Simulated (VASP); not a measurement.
Write the native input for VASP 6.6.1 that does the following.

```yaml
Task: single point
Functional: PBE
Potentials_or_basis: VASP PAW PBE potentials, release 64 (Si, Ge_d)
Cutoff: 500 eV
k_mesh: 4 × 4 × 4
Occupations: gaussian, width 0.2 eV
Spin: no spin polarisation
Dipole_correction: no
Further_INCAR_settings: ALGO = Normal; EDIFF = 1e-06; NBANDS = 53
```

The structure of SiGe6 lies in POSCAR:

```
SiGe6
1.0
    7.7373676126      0.0000000040      0.0000000000
   -3.8686838098      6.7007569090      0.0000000000
    0.0000000000      0.0000000000      3.0044261930
Si Ge
1 6
Direct
    0.0000000000      0.0000000000      0.5000000000
    0.3262618472      0.0000000000      0.0000000000
    0.0000000000      0.3262618472      0.0000000000
    0.6737381528      0.6737381528      0.0000000000
    0.6737381528      0.0000000000      0.0000000000
    0.0000000000      0.6737381528      0.0000000000
    0.3262618472      0.3262618472      0.0000000000
```

The cell was generated, and may not be a known phase.

One way to write it, as run:

INCAR

```
SYSTEM = SiGe6
  PREC = Accurate
  ENCUT = 500
  EDIFF = 1E-6
  ISMEAR = 0
  SIGMA = 0.2
  LREAL = .FALSE.
  LASPH = .TRUE.
  NELM = 120
  ALGO = Normal
  ISIF = 2
  LWAVE = .FALSE.
  LCHARG = .FALSE.
  GGA = PE
  NBANDS = 53
  GGA_COMPAT = .FALSE.
```

KPOINTS

```
regular mesh
0
G
  4 4 4
  0 0 0
```

Potentials or basis: VASP PAW PBE potentials, release 64 (Si, Ge_d).

The run is started by

```sh
$ cat potpaw_PBE.64/Si/POTCAR potpaw_PBE.64/Ge_d/POTCAR > POTCAR
$ mpirun -np 1 vasp_std > vasp.out
```

Results of the run:

* Pressure: 0.3 GPa
* Band gap on the k mesh: zero (bands 44 and 45 overlap by 3.31 eV)

Caveat: the k points lie up to 0.52 Å⁻¹ apart, too coarse for converged energies and pressures of a metal.

Wall time 89 s on 1 thread of Intel Xeon 8481C (shared host), peak memory 0.29 GiB.
